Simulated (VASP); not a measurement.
Wanted: the native input for a VASP 6.6.1 run.

* Task: single point
* Functional: BLYP
* Potentials or basis: VASP PAW PBE potentials, release 64 (Mg, Se)
* Cutoff: 600 eV
* k mesh: 8 × 8 × 8
* Occupations: gaussian, width 0.05 eV
* Spin: no spin polarisation
* Dipole correction: no
* Further INCAR settings: ALGO = Normal; EDIFF = 1e-06; NBANDS = 11

The structure of MgSe lies in POSCAR:

```
MgSe
1.0
    0.0000000000      2.8270916277      2.8270916277
    2.8270916277      0.0000000000      2.8270916277
    2.8270916277      2.8270916277      0.0000000000
Mg Se
1 1
Direct
    0.0000000000      0.0000000000      0.0000000000
    0.5000000000      0.5000000000      0.5000000000
```

One way to write it, as run:

INCAR

```
SYSTEM = MgSe
PREC = Accurate
ENCUT = 600
EDIFF = 1E-6
ISMEAR = 0
SIGMA = 0.05
LREAL = .FALSE.
LASPH = .TRUE.
NELM = 120
ALGO = Normal
ISIF = 2
LWAVE = .FALSE.
LCHARG = .FALSE.
GGA = B5
ALDAX = 1.0
AGGAX = 1.0
AGGAC = 1.0
ALDAC = 0.0
NBANDS = 11
GGA_COMPAT = .FALSE.
```

KPOINTS

```
Automatic mesh
0
G
  8 8 8
  0 0 0
```

Potentials or basis: VASP PAW PBE potentials, release 64 (Mg, Se).

Launch:

```sh
$ cat potpaw_PBE.64/Mg/POTCAR potpaw_PBE.64/Se/POTCAR > POTCAR
$ mpirun -np 1 vasp_std > vasp.out
```

It gave:

- Pressure: -2.0 GPa
- Band gap on the k mesh: 1.65 eV (least direct gap 2.06 eV)

Caveat: the PAW data sets were made with another functional, which shifts forces and pressure a little.

Run time: 37 s on 1 thread of Intel Xeon 8259CL (shared host), peak memory 0.18 GiB.
